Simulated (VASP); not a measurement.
Crystal: Sr2TeS.

```
CELL_PARAMETERS angstrom
4.53336 0.00000 0.00000
0.00000 4.53336 0.00000
0.00000 0.00000 6.41372
ATOMIC_POSITIONS crystal
S 0.00000 0.00000 0.00000
Sr 0.00000 0.00000 0.50000
Sr 0.50000 0.50000 0.00000
Te 0.50000 0.50000 0.50000
```

Program: VASP 6.6.1. Alike in all runs: task single point; no spin polarisation; cell as given; cutoff (eV) 500; smearing gaussian 0.01 eV.

Problem. Order these runs on this cell by their pressure, lowest first.
A. level LDA; potentials or basis VASP PAW LDA potentials, release 64 (S, Sr_sv, Te); k mesh 6 × 6 × 4
B. level PBEsol; potentials or basis VASP PAW PBE potentials, release 64 (S, Sr_sv, Te); k mesh 4 × 4 × 2
C. level PBE; potentials or basis VASP PAW PBE potentials, release 64 (S, Sr_sv, Te); k mesh 8 × 8 × 6

Solution. A (-2.8 GPa), B (-1.3 GPa), C (0.4 GPa).

Caveats: some runs use coarse meshes; the PAW data sets were made with another functional, which shifts forces and pressure a little (at least some runs).

Wall-clock times with 4 atoms in the input: PBEsol single point, 66 s; LDA single point, 2.3 min; PBE single point, 4.5 min. They ran on one MPI rank of Intel Xeon 8259CL. Launch command: `mpirun -np 1 vasp_std > vasp.out`. Each time covers all that its run computed. The hosts were shared with other jobs.
